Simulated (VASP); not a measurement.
**MgSi10N16 (a cell with a defect): single point with PBE**

System: MgSi10N16 (a cell with a defect).

```xyz
27
Lattice="7.6634 0.0000 0.0000 -3.8317 6.6367 0.0000 0.0000 0.0000 5.8523" Properties=species:S:1:pos:R:3 pbc="T T T"
Si   -1.5593    5.5554    2.2459
Si    4.0836    3.8810    0.7394
Si   -0.2430    2.7816    2.1734
Si    1.5584    4.6879    2.1959
Si    5.2917    1.0821    0.7689
Si   -1.4833    5.5283    5.1075
Si    4.0235    3.8233    3.6943
Si   -0.1604    2.6960    5.0587
Si    1.6081    5.0485    5.1160
Si    5.1946    1.0810    3.6209
Mg    2.2546    1.5839    0.8290
N    -0.1836    4.5142    2.1980
N     4.0744    2.2154    0.7915
N     4.7800    4.4167    2.2309
N    -1.6135    6.3092    0.7478
N     2.5181    4.6798    0.6912
N     1.4384    2.7755    2.1564
N    -0.9140    2.0877    0.7049
N     5.2974    0.0597    2.1904
N    -0.0372    4.4563    5.1140
N     3.9496    2.1719    3.6930
N     4.8538    4.3868    5.1252
N    -1.5695    6.4003    3.6841
N     2.5026    4.6923    3.6932
N     1.4301    2.2340    5.0470
N    -0.9749    2.0972    3.6037
N     5.2924    0.1510    5.1256
```

```yaml
Program: VASP 6.6.1
Task: single point
Functional: PBE
Potentials_or_basis: VASP PAW PBE potentials, release 64 (Si, Mg, N)
Cutoff: 520 eV
k_mesh: 1 × 1 × 1, shifted
Occupations: fermi-dirac, width 0.01 eV
Spin: no spin polarisation
```

The largest force is 0.284 eV/Å.

Forces in eV/Å, atoms in the order of the input:
```
Si   0.050 -0.026  0.278
Si  -0.027  0.127 -0.030
Si  -0.090  0.072 -0.012
Si  -0.047 -0.057  0.011
Si   0.190 -0.069 -0.016
Si   0.007 -0.025 -0.178
Si  -0.020  0.062 -0.116
Si   0.008  0.080 -0.011
Si  -0.006 -0.160  0.043
Si   0.106 -0.023 -0.064
Mg  -0.034  0.021  0.016
N    0.015 -0.054  0.054
N    0.014  0.025 -0.135
N    0.007  0.034 -0.003
N    0.038  0.005 -0.049
N    0.010  0.005  0.029
N    0.209 -0.120 -0.053
N   -0.119 -0.105  0.163
N   -0.018  0.129 -0.051
N   -0.151 -0.006  0.080
N   -0.006  0.028 -0.165
N    0.015  0.015  0.013
N    0.037 -0.090 -0.062
N   -0.020 -0.028  0.006
N   -0.078  0.099  0.019
N   -0.083 -0.070  0.243
N   -0.009  0.130 -0.011
```

Levels at points of the mesh, in eV from the Fermi level:
| k point | band 61 | band 62 | band 63 | band 64 | band 65 | band 66 |
| --- | --- | --- | --- | --- | --- | --- |
| (0.25, 0.25, 0.25) | -0.35 | -0.25 | -0.14 | 0.17 | 4.68 | 4.85 |

Run time: 4.5 min on 1 thread of Intel(R) Xeon(R) Processor (Emerald Rapids), on a shared host, peak memory 0.46 GiB.

Caveat: the cell carries a net charge on a neutralising background, which shifts energy and pressure; the cell is charged against a uniform background, so pressure and absolute levels hang on convention.
